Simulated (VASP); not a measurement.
ScAl3:

```
CELL_PARAMETERS angstrom
-2.01280 2.01280 4.42320
2.01280 -2.01280 4.42320
2.01280 2.01280 -4.42320
ATOMIC_POSITIONS crystal
Sc 0.00000 0.00000 0.00000
Al 0.75000 0.25000 0.50000
Al 0.25000 0.75000 0.50000
Al 0.50000 0.50000 0.00000
```

Base run:

```yaml
Program: VASP 6.6.1
Functional: BLYP
Potentials_or_basis: VASP PAW PBE potentials, release 64 (Sc_sv, Al)
Cutoff: 500 eV
k_mesh: 7 × 7 × 7
Occupations: fermi-dirac, width 0.15 eV
Spin: no spin polarisation
```

Its results: band gap on the k mesh zero (bands 10 and 11 overlap by 2.10 eV); pressure 2.7 GPa.

Task: The run is repeated on the same cell with these changes: functional from BLYP to PBEsol. What comes out?

Result: Band gap on the k mesh zero (bands 10 and 11 overlap by 2.11 eV); pressure -2.2 GPa.

PBEsol binds more tightly than BLYP, so the same cell stands under less pressure.

Caveats: the PAW data sets were made with another functional, which shifts forces and pressure a little.

Wall time of the runs with 4 atoms in the input: PBEsol single point, 51 s; BLYP single point, 98 s. They ran on one MPI rank of Intel Xeon 8481C. Launch command: `mpirun -np 1 vasp_std > vasp.out`. Each time covers all that its run computed. The hosts were shared with other jobs.
